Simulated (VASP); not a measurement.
# Ag (Fm-3m) in VASP: settings compared, part 2 of 2

VASP 6.6.1. The steps go on from the part before.

**3. Single point, PBEsol-based global hybrid with 25 % exact exchange**

This run uses another cell than the first one, of 16.03 Å³/atom.

Input file POSCAR:

```
Ag
1.0
    0.0000000000      2.0010495236      2.0010495236
    2.0010495236      0.0000000000      2.0010495236
    2.0010495236      2.0010495236      0.0000000000
Ag
1
Direct
    0.0000000000      0.0000000000      0.0000000000
```

Input file INCAR.step1:

```
PREC     = Accurate       # precision mode
ENCUT    = 520            # plane-wave cutoff, eV
EDIFF    = 1E-5           # SCF threshold, eV
ISMEAR   = -1             # smearing method
SIGMA    = 0.05           # smearing width, eV
LREAL    = False          # projectors in reciprocal space
LASPH    = True           # aspherical terms in the spheres
NELM     = 100            # most SCF steps
ALGO     = Normal         # electronic algorithm
ISIF     = 2              # what is computed and relaxed
LWAVE    = True           # write WAVECAR
LCHARG   = False          # write CHGCAR
NBANDS   = 12             # bands
GGA      = PE             # functional
```

Input file INCAR.step2:

```
PREC     = Accurate       # precision mode
ENCUT    = 520            # plane-wave cutoff, eV
EDIFF    = 1E-6           # SCF threshold, eV
ISMEAR   = -1             # smearing method
SIGMA    = 0.05           # smearing width, eV
LREAL    = False          # projectors in reciprocal space
LASPH    = True           # aspherical terms in the spheres
NELM     = 100            # most SCF steps
ALGO     = Normal         # electronic algorithm
ISIF     = 2              # what is computed and relaxed
LWAVE    = False          # write WAVECAR
LCHARG   = False          # write CHGCAR
GGA      = PS             # functional
LHFCALC  = True           # exact exchange
AEXX     = 0.25           # exact-exchange fraction
PRECFOCK = Normal       
NBANDS   = 12             # bands
ISTART   = 1
```

Input file KPOINTS:

```
Automatic mesh
0
Gamma
  6 6 6
```

Potentials or basis: VASP PAW PBE potentials, release 64 (Ag).

Launch:

```
$ cat potpaw_PBE.64/Ag/POTCAR > POTCAR
$ cp INCAR.step1 INCAR
$ mpirun -np 1 vasp_std > vasp.out
$ cp INCAR.step2 INCAR
$ mpirun -np 1 vasp_std > vasp.out
```

OUTCAR:

```text
PREC = Accurate
   ENCUT = 520
   EDIFF = 1E-6
   ISMEAR = -1
   LREAL = False
   LASPH = True
   NELM = 100
   ISIF = 2
   GGA = PS
   LHFCALC = True
   AEXX = 0.25
   PRECFOCK = Normal
   ISTART = 1

 ion  position               nearest neighbor table
   1  0.000  0.000  0.000-

  LATTYP: Found a face centered cubic cell.
 ALAT       =     4.0020990472

  Lattice vectors:

 A1 = (   0.0000000000,   2.0010495236,   2.0010495236)
 A2 = (   2.0010495236,   0.0000000000,   2.0010495236)
 A3 = (   2.0010495236,   2.0010495236,   0.0000000000)

Analysis of symmetry for initial positions (statically):
=====================================================================
 Subroutine PRICEL returns:
 Original cell was already a primitive cell.

 Routine SETGRP: Setting up the symmetry group for a
 face centered cubic supercell.

 Subroutine GETGRP returns: Found 48 space group operations
 (whereof 48 operations were pure point group operations)
 out of a pool of 48 trial point group operations.

The static configuration has the point symmetry O_h .

Analysis of symmetry for dynamics (positions and initial velocities):
=====================================================================
 Subroutine PRICEL returns:
 Original cell was already a primitive cell.

 Routine SETGRP: Setting up the symmetry group for a
 face centered cubic supercell.

 Subroutine GETGRP returns: Found 48 space group operations
 (whereof 48 operations were pure point group operations)
 out of a pool of 48 trial point group operations.

The dynamic configuration has the point symmetry O_h .

 Subroutine INISYM returns: Found 48 space group operations
 (whereof 48 operations are pure point group operations),
 and found     1 'primitive' translations

[... 115 lines left out ...]
   AEXX    =    0.2500 exact exchange contribution
   HFSCREEN=    0.0000 screening length (either q_TF or 0.3 A-1)
   HFSCREENC=   0.0000 screening length for correlation (either q_TF or 0.3 A-1)
   ENCUTFOCK=  -1.0 apply spherical cutoff to Coloumb kernel
   IVDW    =     0    specifies the selected vdW correction
   LEPSILON=     F    determine dielectric tensor
   LRPA    =     F    only Hartree local field effects (RPA)
 non-spin polarized calculation
  energy-cutoff  :      520.00
  volume of cell :       16.03
 maximum number of plane-waves:       444
 NGX is ok and might be reduce to    24

 number of electron      11.0000002 magnetization

 Free energy of the ion-electron system (eV)
  ---------------------------------------------------
  ext. energy  EPLUGINS =         0.00000000
  ---------------------------------------------------
  free energy    TOTEN  =        -3.37939453 eV

  energy without entropy =       -3.37204361  energy(sigma->0) =       -3.37571907

 E-fermi :   8.6488     XC(G=0):  -9.9954

 val. band max:        8.6232289743   @ k =   0.5000   0.3333   0.1667
 cond. band min:       9.8868233859   @ k =   0.5000   0.1667   0.0000
 fundamental gap:      1.2635944117
 Fermi energy:         8.6487705603

 k-point     1 :       0.0000    0.0000    0.0000
  band No.  band energies     occupation
      1      -0.6809      2.00000
      2       2.2296      2.00000
      3       2.2296      2.00000
      4       2.2296      2.00000
      5       3.4421      2.00000
      6       3.4421      2.00000
      7      26.5202      0.00000
      8      30.6538      0.00000
      9      30.6538      0.00000
     10      30.6538      0.00000
     11      35.5106      0.00000
     12      37.4404      0.00000
[... 211 lines left out ...]
 k-point    16 :      -0.3333    0.5000    0.1667
  band No.  band energies     occupation
      1       0.9024      2.00000
      2       1.1286      2.00000
      3       3.0301      2.00000
      4       3.7726      2.00000
      5       4.7561      2.00000
      6      13.9486      0.00000
      7      17.6308      0.00000
      8      18.5165      0.00000
      9      19.2555      0.00000
     10      31.3952      0.00000
     11      33.5844      0.00000
     12      37.1750      0.00000

------------------------ aborting loop because EDIFF is reached ----------------------------------------

  FORCE on cell =-STRESS in cart. coord.  units (eV):
  Direction    XX          YY          ZZ          XY          YZ          ZX
  --------------------------------------------------------------------------------------
  -------------------------------------------------------------------------------------
  Total        0.7021070      0.7021070      0.7021070      0.0000000      0.0000000     -0.0000000
  in kB       70.1956792     70.1956792     70.1956792      0.0000000      0.0000000     -0.0000000
  external PRESSURE =      70.1956792 kB  Pullay stress =       0.0000000 kB

 VOLUME and BASIS-vectors are now :
 -----------------------------------------------------------------------------
  energy-cutoff  :      520.00
  volume of cell :       16.03
      direct lattice vectors                 reciprocal lattice vectors
     0.000000000  2.001049524  2.001049524    -0.249868878  0.249868878  0.249868878
     2.001049524  0.000000000  2.001049524     0.249868878 -0.249868878  0.249868878
     2.001049524  2.001049524  0.000000000     0.249868878  0.249868878 -0.249868878

 POSITION                                       TOTAL-FORCE (eV/Angst)
 -----------------------------------------------------------------------------------
      0.00000      0.00000      0.00000         0.000000      0.000000      0.000000
 -----------------------------------------------------------------------------------
    total drift:                                0.000000     -0.000000      0.000000

  FREE ENERGIE OF THE ION-ELECTRON SYSTEM (eV)
  ---------------------------------------------------
  free  energy   TOTEN  =        -3.3793945276 eV

  energy  without entropy=       -3.3720436052  energy(sigma->0) =       -3.37571907
```

OUTCAR.step1:

```text
PREC = Accurate
   ENCUT = 520
   EDIFF = 1E-5
   ISMEAR = -1
   LREAL = False
[... 445 lines left out ...]

 POSITION                                       TOTAL-FORCE (eV/Angst)
 -----------------------------------------------------------------------------------
      0.00000      0.00000      0.00000         0.000000      0.000000     -0.000000
 -----------------------------------------------------------------------------------
    total drift:                               -0.000000      0.000000     -0.000000

  FREE ENERGIE OF THE ION-ELECTRON SYSTEM (eV)
  ---------------------------------------------------
  free  energy   TOTEN  =        -2.5800735178 eV

  energy  without entropy=       -2.5726715733  energy(sigma->0) =       -2.57637255
```

OSZICAR.step1:

```text
N       E                     dE             d eps       ncg     rms          rms(c)
DAV:   1     0.564987130159E+02    0.56499E+02   -0.54937E+03   384   0.832E+02
DAV:   2    -0.200765714817E+01   -0.58506E+02   -0.54716E+02   452   0.204E+02
DAV:   3    -0.284822656092E+01   -0.84057E+00   -0.84027E+00   448   0.263E+01
DAV:   4    -0.285045521601E+01   -0.22287E-02   -0.22286E-02   444   0.137E+00
DAV:   5    -0.285047026751E+01   -0.15052E-04   -0.15051E-04   452   0.105E-01    0.638E+00
DAV:   6    -0.259555913373E+01    0.25491E+00   -0.91535E-01   408   0.868E+00    0.398E+00
DAV:   7    -0.258361295687E+01    0.11946E-01   -0.16744E-02   452   0.120E+00    0.214E+00
DAV:   8    -0.258006853555E+01    0.35444E-02   -0.72038E-04   420   0.198E-01    0.117E-01
DAV:   9    -0.258007351775E+01   -0.49822E-05   -0.78774E-06   376   0.223E-02
   1 F= -.25800735E+01 E0= -.25763725E+01  d E =-.740194E-02
```

Wall time 4.3 min (1 thread of Intel Xeon Platinum 8488C (Sapphire Rapids), shared host); peak memory 0.15 GiB.

What came out:

- Free energy: -3.3794 eV
- Pressure: 7.0 GPa
- Band gap on the k mesh: zero (an odd number of electrons rules out a gap without spin polarisation)

Levels at points of the mesh, in eV from the Fermi level:
```tsv
k point	band 2	band 3	band 4	band 5	band 6	band 7	band 8	band 9	band 10	band 11
(0.00, 0.00, 0.00)	-6.42	-6.42	-6.42	-5.21	-5.21	17.87	22.01	22.01	22.01	26.86
(0.50, 0.00, 0.00)	-6.46	-6.46	-4.17	-4.17	-0.62	5.25	17.05	20.52	20.52	25.79
(0.50, 0.50, 0.00)	-8.20	-4.26	-3.89	-3.89	2.53	8.81	12.66	12.66	19.87	20.08
```

Caveat: the k points lie up to 0.45 Å⁻¹ apart, too coarse for converged energies and pressures of a metal; the PAW data sets were made with another functional, which shifts forces and pressure a little.

**4. Single point, PBEsol-based global hybrid with 25 % exact exchange**

This run uses another cell than the first one, of 16.37 Å³/atom.

Input file POSCAR:

```
Ag
1.0
    0.0000000000      2.0151418859      2.0151418859
    2.0151418859      0.0000000000      2.0151418859
    2.0151418859      2.0151418859      0.0000000000
Ag
1
Direct
    0.0000000000      0.0000000000      0.0000000000
```

INCAR.step1 is that of step 3.

INCAR.step2 is that of step 3.

KPOINTS is that of step 3.

Launch:

```
$ cat potpaw_PBE.64/Ag/POTCAR > POTCAR
$ cp INCAR.step1 INCAR
$ mpirun -np 1 vasp_std > vasp.out
$ cp INCAR.step2 INCAR
$ mpirun -np 1 vasp_std > vasp.out
```

It took 4.5 min on 1 thread of Intel Xeon Platinum 8488C (Sapphire Rapids), shared host; peak memory 0.15 GiB.

Results (log left out):

```
Free energy            : -3.3915 eV
Pressure               : 4.1 GPa
Band gap on the k mesh : zero (an odd number of electrons rules out a gap without spin polarisation)
```

Levels at points of the mesh, in eV from the Fermi level:
```
           k point  band 2  band 3  band 4  band 5  band 6  band 7  band 8  band 9  band 10  band 11
(0.00, 0.00, 0.00)   -6.32   -6.32   -6.32   -5.15   -5.15   17.84   21.84   21.84    21.84    26.64
(0.50, 0.00, 0.00)   -6.35   -6.35   -4.15   -4.15   -0.54    5.13   17.01   20.30    20.30    25.47
(0.50, 0.50, 0.00)   -8.03   -4.24   -3.88   -3.88    2.56    8.64   12.55   12.55    19.60    19.79
```

Caveat: the k points lie up to 0.45 Å⁻¹ apart, too coarse for converged energies and pressures of a metal; the PAW data sets were made with another functional, which shifts forces and pressure a little.

**5. Single point, PBEsol-based global hybrid with 25 % exact exchange**

This run uses another cell than the first one, of 16.71 Å³/atom.

Input file POSCAR:

```
Ag
1.0
    0.0000000000      2.0290398554      2.0290398554
    2.0290398554      0.0000000000      2.0290398554
    2.0290398554      2.0290398554      0.0000000000
Ag
1
Direct
    0.0000000000      0.0000000000      0.0000000000
```

Input file INCAR.step1:

```
PREC = Accurate
ENCUT = 520
EDIFF = 1E-5
ISMEAR = -1
SIGMA = 0.05
LREAL = False
LASPH = True
NELM = 60
ALGO = Normal
ISIF = 2
LWAVE = True
NBANDS = 12
GGA = PE
```

Input file INCAR.step2:

```
PREC = Accurate
ENCUT = 520
EDIFF = 1E-7
ISMEAR = -1
SIGMA = 0.05
LREAL = False
LASPH = True
NELM = 60
ALGO = Normal
ISIF = 2
LWAVE = False
LCHARG = True
GGA = PS
LHFCALC = True
AEXX = 0.25
PRECFOCK = Normal
LELF = True
LVHAR = True
NBANDS = 12
ISTART = 1
```

Input file KPOINTS:

```
regular mesh
0
Gamma
  6 6 6
```

Potentials or basis: VASP PAW PBE potentials, release 64 (Ag).

Launch:

```
$ cat potpaw_PBE.64/Ag/POTCAR > POTCAR
$ cp INCAR.step1 INCAR
$ mpirun -np 1 vasp_std > vasp.out
$ cp INCAR.step2 INCAR
$ mpirun -np 1 vasp_std > vasp.out
```

OUTCAR:

```text
PREC = Accurate
   ENCUT = 520
   EDIFF = 1E-7
   ISMEAR = -1
   LREAL = False
   LASPH = True
   NELM = 60
   ISIF = 2
   GGA = PS
   LHFCALC = True
   AEXX = 0.25
   PRECFOCK = Normal
   ISTART = 1

 ion  position               nearest neighbor table
   1  0.000  0.000  0.000-

  LATTYP: Found a face centered cubic cell.
 ALAT       =     4.0580797108

  Lattice vectors:

 A1 = (   0.0000000000,   2.0290398554,   2.0290398554)
 A2 = (   2.0290398554,   0.0000000000,   2.0290398554)
 A3 = (   2.0290398554,   2.0290398554,   0.0000000000)

Analysis of symmetry for initial positions (statically):
=====================================================================
 Subroutine PRICEL returns:
 Original cell was already a primitive cell.

 Routine SETGRP: Setting up the symmetry group for a
 face centered cubic supercell.

 Subroutine GETGRP returns: Found 48 space group operations
 (whereof 48 operations were pure point group operations)
 out of a pool of 48 trial point group operations.

[... 163 lines left out ...]
 fundamental gap:      1.2797976606
 Fermi energy:         8.0198805318

 k-point     1 :       0.0000    0.0000    0.0000
  band No.  band energies     occupation
      1      -0.9331      2.00000
      2       1.7956      2.00000
      3       1.7956      2.00000
      4       1.7956      2.00000
      5       2.9218      2.00000
      6       2.9218      2.00000
      7      25.8154      0.00000
      8      29.7033      0.00000
      9      29.7033      0.00000
     10      29.7033      0.00000
     11      34.4398      0.00000
     12      36.0592      0.00000
[... 211 lines left out ...]
 k-point    16 :      -0.3333    0.5000    0.1667
  band No.  band energies     occupation
      1       0.5719      2.00000
      2       0.7760      2.00000
      3       2.5573      2.00000
      4       3.2358      2.00000
      5       4.1462      2.00000
      6      13.2385      0.00000
      7      16.6981      0.00000
      8      17.6782      0.00000
      9      18.3974      0.00000
     10      30.3148      0.00000
     11      32.3099      0.00000
     12      36.0970      0.00000

------------------------ aborting loop because EDIFF is reached ----------------------------------------

  FORCE on cell =-STRESS in cart. coord.  units (eV):
  Direction    XX          YY          ZZ          XY          YZ          ZX
  --------------------------------------------------------------------------------------
  -------------------------------------------------------------------------------------
  Total        0.1649260      0.1649260      0.1649260      0.0000000     -0.0000000      0.0000000
  in kB       15.8160495     15.8160495     15.8160495      0.0000000     -0.0000000      0.0000000
  external PRESSURE =      15.8160495 kB  Pullay stress =       0.0000000 kB

 VOLUME and BASIS-vectors are now :
 -----------------------------------------------------------------------------
  energy-cutoff  :      520.00
  volume of cell :       16.71
      direct lattice vectors                 reciprocal lattice vectors
     0.000000000  2.029039855  2.029039855    -0.246421971  0.246421971  0.246421971
     2.029039855  0.000000000  2.029039855     0.246421971 -0.246421971  0.246421971
     2.029039855  2.029039855  0.000000000     0.246421971  0.246421971 -0.246421971

 POSITION                                       TOTAL-FORCE (eV/Angst)
 -----------------------------------------------------------------------------------
      0.00000      0.00000      0.00000         0.000000      0.000000      0.000000
 -----------------------------------------------------------------------------------
    total drift:                               -0.000000     -0.000000     -0.000000

  FREE ENERGIE OF THE ION-ELECTRON SYSTEM (eV)
  ---------------------------------------------------
  free  energy   TOTEN  =        -3.3978048019 eV

  energy  without entropy=       -3.3904520925  energy(sigma->0) =       -3.39412845
```

OUTCAR.step1:

```text
PREC = Accurate
   ENCUT = 520
   EDIFF = 1E-5
   ISMEAR = -1
   LREAL = False
[... 445 lines left out ...]

 POSITION                                       TOTAL-FORCE (eV/Angst)
 -----------------------------------------------------------------------------------
      0.00000      0.00000      0.00000         0.000000     -0.000000      0.000000
 -----------------------------------------------------------------------------------
    total drift:                               -0.000000      0.000000     -0.000000

  FREE ENERGIE OF THE ION-ELECTRON SYSTEM (eV)
  ---------------------------------------------------
  free  energy   TOTEN  =        -2.6265037093 eV

  energy  without entropy=       -2.6190588253  energy(sigma->0) =       -2.62278127
```

Run time: 11 min. Hardware: 1 thread of Intel Xeon Platinum 8488C (Sapphire Rapids), shared host; peak memory 0.15 GiB.

What came out:

```yaml
Free_energy: -3.3978 eV
Pressure: 1.6 GPa
Band_gap_on_the_k_mesh: zero (an odd number of electrons rules out a gap without spin polarisation)
```

Caveat: the k points lie up to 0.45 Å⁻¹ apart, too coarse for converged energies and pressures of a metal; the PAW data sets were made with another functional, which shifts forces and pressure a little.

**6. Summary**

| level | potentials or basis | spin | cell | k mesh | cutoff (eV) | smearing | grid for exact exchange (PRECFOCK) | share of exact exchange | gap on the mesh (eV) | pressure (GPa) |
| --- | --- | --- | --- | --- | --- | --- | --- | --- | --- | --- |
| r2SCAN+rVV10 | VASP PAW PBE potentials, release 64 (Ag_sv_GW) | non-collinear, zero start, SOC | a = 2.768 Å, angles 60.0°, 1 atom | 11 × 11 × 11 | 690 | gaussian 0.05 eV | - | - | - | 19.0 |
| PBEsol-based global hybrid with 25 % exact exchange | VASP PAW PBE potentials, release 64 (Ag) | off | a = 2.830 Å, angles 60.0°, 1 atom | 6 × 6 × 6 | 520 | fermi-dirac 0.05 eV | Normal | 0.25 | none | 7.0 |
| PBEsol-based global hybrid with 25 % exact exchange | VASP PAW PBE potentials, release 64 (Ag) | off | a = 2.850 Å, angles 60.0°, 1 atom | 6 × 6 × 6 | 520 | fermi-dirac 0.05 eV | Normal | 0.25 | none | 4.1 |
| PBEsol-based global hybrid with 25 % exact exchange | VASP PAW PBE potentials, release 64 (Ag) | off | a = 2.869 Å, angles 60.0°, 1 atom | 6 × 6 × 6 | 520 | fermi-dirac 0.05 eV | Normal | 0.25 | none | 1.6 |

Alike in all rows: task single point.

Caveats: some runs use coarse meshes; the PAW data sets were made with another functional, which shifts forces and pressure a little; the cell stands under pressure (at least some runs).

Absolute energies hang on the potentials; compare differences alone.

The gap in the log of VASP goes by the Fermi energy; the results here count the filled bands.